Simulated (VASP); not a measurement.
# B7As8 (a cell with a defect) in VASP: single point with LDA

Aim: the single point of B7As8 (a cell with a defect) with LDA.

Program: VASP 6.6.1. These are calculated values, not measurements. Logs are shortened: lines on timing, memory, paths and dates and some standing lists are left out, and cuts for length are marked.

**1. The cell of the first run**

The cell holds a defect, 15 atoms: a = 6.692 Å, b = 6.692 Å, c = 6.692 Å, α = 60.00°, β = 60.00°, γ = 60.00°.

**2. Single point, LDA**

Contents of INCAR:

```
SYSTEM = B7As8
PREC     = Accurate       ! precision mode
ENCUT    = 520            ! plane-wave cutoff, eV
EDIFF    = 1E-7           ! SCF threshold, eV
ISMEAR   = 0              ! smearing method
SIGMA    = 0.1            ! smearing width, eV
LREAL    = Auto         
LASPH    = .True.         ! aspherical terms in the spheres
NELM     = 100            ! most SCF steps
ALGO     = Normal         ! electronic algorithm
ISIF     = 2              ! what is computed and relaxed
LWAVE    = .False.        ! write WAVECAR
LCHARG   = .False.        ! write CHGCAR
NBANDS   = 44             ! bands
```

Contents of KPOINTS:

```
Automatic mesh
0
Gamma
  3 3 3
  0 0 0
```

Contents of POSCAR:

```
B7As8
1.0
    0.0000000000      4.7318640000      4.7318640000
    4.7318640000      0.0000000000      4.7318640000
    4.7318640000      4.7318640000      0.0000000000
B As
7 8
Direct
    0.0093678728      0.0343242113     -0.0215588402
   -0.0037233741     -0.0366042853      0.5207321047
   -0.0380689301      0.4588398990      0.2895220573
    0.5037180908      0.0007746419      0.0082465388
    0.5039585880      0.0008192332      0.4876620503
    0.5373535672      0.5063340789     -0.0218085304
    0.4664354259      0.4932400847      0.5205673705
    0.1240289239      0.1336680429      0.1460094796
    0.1242212371      0.1340353400      0.5968242113
    0.1705848900      0.6675526811      0.0797001985
    0.0989555068      0.5959216072      0.6542423874
    0.6370804402      0.1340452726      0.1146243848
    0.6187031157      0.1156675255      0.6331515445
    0.6365110029      0.6211420066      0.1457373881
    0.6372527824      0.6210331700      0.5965284505
```

Potentials or basis: VASP PAW LDA potentials, release 64 (B, As).

Run with:

```sh
$ cat potpaw_LDA.64/B/POTCAR potpaw_LDA.64/As/POTCAR > POTCAR
$ mpirun -np 1 vasp_std > vasp.out
```

OUTCAR:

```text
SYSTEM = B7As8
   PREC = Accurate
   ENCUT = 520
   EDIFF = 1E-7
   ISMEAR = 0
   LREAL = Auto
   LASPH = .True.
   NELM = 100
   ISIF = 2

 ion  position               nearest neighbor table
   1  0.009  0.034  0.978-  10 2.02  12 2.04   9 2.10   8 2.10
   2  0.996  0.963  0.521-  11 2.01  13 2.07   8 2.07   9 2.07
   3  0.962  0.459  0.290-  10 1.97   8 2.35  15 2.35  14 2.35   9 2.35
   4  0.504  0.001  0.008-  12 2.04  13 2.05  14 2.08   8 2.08
   5  0.504  0.001  0.488-  12 2.04  13 2.05   9 2.08  15 2.08
   6  0.537  0.506  0.978-  10 2.02  12 2.04  14 2.10  15 2.10
   7  0.466  0.493  0.521-  11 2.01  13 2.07  15 2.07  14 2.07
   8  0.124  0.134  0.146-   2 2.07   4 2.08   1 2.10   3 2.35
   9  0.124  0.134  0.597-   2 2.07   5 2.08   1 2.10   3 2.35
  10  0.171  0.668  0.080-   3 1.97   6 2.02   1 2.02
  11  0.099  0.596  0.654-   2 2.01   7 2.01
  12  0.637  0.134  0.115-   1 2.04   6 2.04   4 2.04   5 2.04
  13  0.619  0.116  0.633-   4 2.05   5 2.05   7 2.07   2 2.07
  14  0.637  0.621  0.146-   7 2.07   4 2.08   6 2.10   3 2.35
  15  0.637  0.621  0.597-   7 2.07   5 2.08   6 2.10   3 2.35

  LATTYP: Found a face centered cubic cell.
 ALAT       =     9.4637280000

  Lattice vectors:

 A1 = (   0.0000000000,   4.7318640000,   4.7318640000)
 A2 = (   4.7318640000,   0.0000000000,   4.7318640000)
 A3 = (   4.7318640000,   4.7318640000,   0.0000000000)

Analysis of symmetry for initial positions (statically):
=====================================================================
 Subroutine PRICEL returns:
 Original cell was already a primitive cell.

 Routine SETGRP: Setting up the symmetry group for a
 face centered cubic supercell.

 Subroutine GETGRP returns: Found  1 space group operations
 (whereof  1 operations were pure point group operations)
 out of a pool of 48 trial point group operations.

The static configuration has the point symmetry C_1 .

Analysis of symmetry for dynamics (positions and initial velocities):
=====================================================================
 Subroutine PRICEL returns:
 Original cell was already a primitive cell.

 Routine SETGRP: Setting up the symmetry group for a
 face centered cubic supercell.

 Subroutine GETGRP returns: Found  1 space group operations
 (whereof  1 operations were pure point group operations)
 out of a pool of 48 trial point group operations.

The dynamic configuration has the point symmetry C_1 .

 Subroutine INISYM returns: Found  1 space group operations
 (whereof  1 operations are pure point group operations),
 and found     1 'primitive' translations

----------------------------------------------------------------------------------------

                                     Primitive cell

  volume of cell :     211.8980

  direct lattice vectors                    reciprocal lattice vectors
     0.000000000  4.731864000  4.731864000    -0.105666604  0.105666604  0.105666604
     4.731864000  0.000000000  4.731864000     0.105666604 -0.105666604  0.105666604
     4.731864000  4.731864000  0.000000000     0.105666604  0.105666604 -0.105666604

  length of vectors
     6.691866244  6.691866244  6.691866244     0.183019927  0.183019927  0.183019927

  position of ions in fractional coordinates (direct lattice)
     0.009367873  0.034324211  0.978441160
     0.996276626  0.963395715  0.520732105
     0.961931070  0.458839899  0.289522057
     0.503718091  0.000774642  0.008246539
     0.503958588  0.000819233  0.487662050
     0.537353567  0.506334079  0.978191470
     0.466435426  0.493240085  0.520567370
     0.124028924  0.133668043  0.146009480
     0.124221237  0.134035340  0.596824211
     0.170584890  0.667552681  0.079700198
     0.098955507  0.595921607  0.654242387
     0.637080440  0.134045273  0.114624385
     0.618703116  0.115667526  0.633151545
     0.636511003  0.621142007  0.145737388
     0.637252782  0.621033170  0.596528451

  ion indices of the primitive-cell ions
   primitive index   ion index
                 1           1
[... 28 lines left out ...]
     0.035222201  0.035222201 -0.035222201     0.000000000  0.000000000  0.333333333

  Length of vectors
     0.061006642  0.061006642  0.061006642

  Shift w.r.t. Gamma in fractional coordinates (k-lattice)
     0.000000000  0.000000000  0.000000000

 Subroutine IBZKPT returns following result:
 ===========================================

 Found     14 irreducible k-points:

 Following reciprocal coordinates:
            Coordinates               Weight
  0.000000  0.000000  0.000000      1.000000
  0.333333  0.000000  0.000000      2.000000
  0.000000  0.333333  0.000000      2.000000
  0.000000  0.000000  0.333333      2.000000
  0.333333  0.333333  0.333333      2.000000
  0.333333  0.333333  0.000000      2.000000
  0.000000  0.333333  0.333333      2.000000
  0.333333  0.000000  0.333333      2.000000
 -0.333333  0.333333  0.000000      2.000000
  0.000000 -0.333333  0.333333      2.000000
  0.333333  0.000000 -0.333333      2.000000
  0.333333  0.333333 -0.333333      2.000000
 -0.333333  0.333333 -0.333333      2.000000
  0.333333 -0.333333 -0.333333      2.000000
   k-points           NKPTS =     14   k-points in BZ     NKDIM =     14   number of bands    NBANDS=     44
   number of dos      NEDOS =    301   number of ions     NIONS =     15
   total plane-waves  NPLWV = 125000
   dimension x,y,z NGX =    50 NGY =   50 NGZ =   50
   dimension x,y,z NGXF=   100 NGYF=  100 NGZF=  100
   ions per type =               7   8
   NGX,Y,Z   is equivalent  to a cutoff of  12.42, 12.42, 12.42 a.u.
   NGXF,Y,Z  is equivalent  to a cutoff of  24.84, 24.84, 24.84 a.u.
 SYSTEM =  B7As8
   PREC   = accura    normal or accurate (medium, high low for compatibility)
   ISTART =      0    job   : 0-new  1-cont  2-samecut
   ICHARG =      2    charge: 1-file 2-atom 10-const
   ISPIN  =      1    spin polarized calculation?
   LNONCOLLINEAR =      F non collinear calculations
   LSORBIT =      F    spin-orbit coupling
   LASPH  =      T    aspherical Exc in radial PAW
   ENCUT  =  520.0 eV  38.22 Ry    6.18 a.u.  12.44 12.44 12.44*2*pi/ulx,y,z
   NELM   =    100;   NELMIN=  2; NELMDL= -5     # of ELM steps
   EDIFF  = 0.1E-06   stopping-criterion for ELM
   LREAL  =      T    real-space projection
   EDIFFG = 0.1E-05   stopping-criterion for IOM
   NSW    =      0    number of steps for IOM
   IBRION =     -1    ionic relax: 0-MD 1-quasi-New 2-CG
   NFREE  =      0    steps in history (QN), initial steepest desc. (CG)
   ISIF   =      2    stress and relaxation
   ISYM   =      2    0-nonsym 1-usesym 2-fastsym
   POTIM  = 0.5000    time-step for ionic-motion
   TEBEG  =    0.0;   TEEND  =   0.0 temperature during run
   PSTRESS=    0.0 pullay stress
   NELECT =      61.0000    total number of electrons
   NUPDOWN=      -1.0000    fix difference up-down
   EMIN   =  10.00;   EMAX   =-10.00  energy-range for DOS
   EFERMI =   0.00;   METHOD = LEGACY
   ISMEAR =     0;   SIGMA  =   0.10  broadening in eV -4-tet -1-fermi 0-gaus
   EFERMI_NEDOS =   21; number of points for ismear=-14 and -15
   IALGO  =     38    algorithm
   IMIX   =      4    mixing-type and parameters
     AMIX     =   0.40;   BMIX     =  1.00
     AMIX_MAG =   1.60;   BMIX_MAG =  1.00
  volume/ion in A,a.u.               =      14.13        95.33
  Fermi-wavevector in a.u.,A,eV,Ry     =   1.080959  2.042716 15.898029  1.168472
  Thomas-Fermi vector in A             =   2.216963
   LORBIT       =      0    0 simple, 1 ext, 2 COOP (PROOUT), +10 PAW based schemes
   GGA     = CA    functional components
   LHFCALC =     F    Hartree Fock is set to
   AEXX    =    0.0000 exact exchange contribution
   IVDW    =     0    specifies the selected vdW correction
   LEPSILON=     F    determine dielectric tensor
   LRPA    =     F    only Hartree local field effects (RPA)
 non-spin polarized calculation
 Gauss-broadening in eV      SIGMA  =   0.10
  energy-cutoff  :      520.00
  volume of cell :      211.90
 maximum number of plane-waves:      5769
 NGX is ok and might be reduce to    50

 number of electron      61.0000000 magnetization

 Free energy of the ion-electron system (eV)
  ---------------------------------------------------
  ext. energy  EPLUGINS =         0.00000000
  ---------------------------------------------------
  free energy    TOTEN  =       -91.15780897 eV

  energy without entropy =      -91.14935779  energy(sigma->0) =      -91.15358338

 E-fermi :   5.8962     XC(G=0): -10.7771

 val. band max:        5.8748101629   @ k =   0.0000   0.3333   0.3333
 cond. band min:       6.0812573781   @ k =   0.3333   0.0000   0.0000
 fundamental gap:      0.2064472152
 Fermi energy:         5.8961625275

 k-point     1 :       0.0000    0.0000    0.0000
  band No.  band energies     occupation
      1      -9.3386      2.00000
      2      -6.5593      2.00000
      3      -6.5339      2.00000
      4      -6.2184      2.00000
      5      -6.0689      2.00000
      6      -5.2083      2.00000
[... 619 lines left out ...]
     41      10.7380      0.00000
     42      10.9008      0.00000
 [bands above 42 left out]

------------------------ aborting loop because EDIFF is reached ----------------------------------------

  FORCE on cell =-STRESS in cart. coord.  units (eV):
  Direction    XX          YY          ZZ          XY          YZ          ZX
  --------------------------------------------------------------------------------------
  -------------------------------------------------------------------------------------
  Total       -6.2264277     -6.1651675      4.6757036     -2.0589793     -0.1125610     -0.1080666
  in kB      -47.0785174    -46.6153236     35.3533680    -15.5681071     -0.8510828     -0.8171000
  external PRESSURE =     -19.4468243 kB  Pullay stress =       0.0000000 kB

 VOLUME and BASIS-vectors are now :
 -----------------------------------------------------------------------------
  energy-cutoff  :      520.00
  volume of cell :      211.90
      direct lattice vectors                 reciprocal lattice vectors
     0.000000000  4.731864000  4.731864000    -0.105666604  0.105666604  0.105666604
     4.731864000  0.000000000  4.731864000     0.105666604 -0.105666604  0.105666604
     4.731864000  4.731864000  0.000000000     0.105666604  0.105666604 -0.105666604

 POSITION                                       TOTAL-FORCE (eV/Angst)
 -----------------------------------------------------------------------------------
      4.79227      4.67418      0.20674         0.009055     -0.001433      0.022105
      7.02269      7.17828      9.27290         0.002812     -0.004988      0.000156
      3.54115      5.92171      6.72289        -0.003554     -0.005294     -0.049414
      0.04269      2.42255      2.38719        -0.000388     -0.001285     -0.015349
      2.31143      4.69221      2.38854         0.002281      0.001513     -0.012124
      7.02457      7.17135      4.93859        -0.000625      0.007636      0.022155
      4.79720      4.67036      4.54105        -0.003437      0.001420      0.000278
      1.32340      1.27779      1.21939         0.018312     -0.017306      0.020513
      3.45833      3.41189      1.22203         0.023225     -0.016226      0.020334
      3.53590      1.18432      3.96595        -0.008215     -0.013883      0.009486
      5.91561      3.56403      3.28806         0.002168      0.005939     -0.071360
      1.17667      3.55697      3.64886        -0.001523     -0.001450      0.004953
      3.54331      5.92361      3.47494        -0.003740      0.003219      0.005446
      3.62877      3.70149      5.95104        -0.019746      0.018684      0.022542
      5.76134      5.83808      5.95404        -0.016626      0.023455      0.020282
 -----------------------------------------------------------------------------------
    total drift:                               -0.011160      0.003331      0.005195

  FREE ENERGIE OF THE ION-ELECTRON SYSTEM (eV)
  ---------------------------------------------------
  free  energy   TOTEN  =       -91.1578089729 eV

  energy  without entropy=      -91.1493577935  energy(sigma->0) =      -91.15358338
```

Run time: 1.9 min. Hardware: 1 thread of Intel Xeon 6975P-C (Granite Rapids), shared host; peak memory 0.3 GiB.

Results:

- Free energy: -91.1578 eV
- Pressure: -1.9 GPa
- Largest force: 0.072 eV/Å
- Band gap on the k mesh: zero (an odd number of electrons rules out a gap without spin polarisation)

Forces in eV/Å, atoms in the order of the input:
```
B    0.009 -0.001  0.022
B    0.003 -0.005  0.000
B   -0.004 -0.005 -0.049
B    0.000 -0.001 -0.015
B    0.002  0.002 -0.012
B   -0.001  0.008  0.022
B   -0.003  0.001  0.000
As   0.018 -0.017  0.021
As   0.023 -0.016  0.020
As  -0.008 -0.014  0.009
As   0.002  0.006 -0.071
As  -0.002 -0.001  0.005
As  -0.004  0.003  0.005
As  -0.020  0.019  0.023
As  -0.017  0.023  0.020
```

Stress tensor (GPa, compression positive):
```
-4.71 -1.56 -0.08
-1.56 -4.66 -0.09
-0.08 -0.09  3.54
```

Levels at points of the mesh, in eV from the Fermi level:
```tsv
k point	band 29	band 30	band 31	band 32	band 33	band 34
(0.00, 0.00, 0.00)	-0.21	0.21	0.53	0.92	1.53	1.85
```

Caveat: the k points lie up to 0.38 Å⁻¹ apart, too coarse for converged energies and pressures of a metal; an odd number of electrons without spin polarisation forces a metal; a magnetic or distorted state may lie lower.

The gap in the log of VASP goes by the Fermi energy; the results here count the filled bands.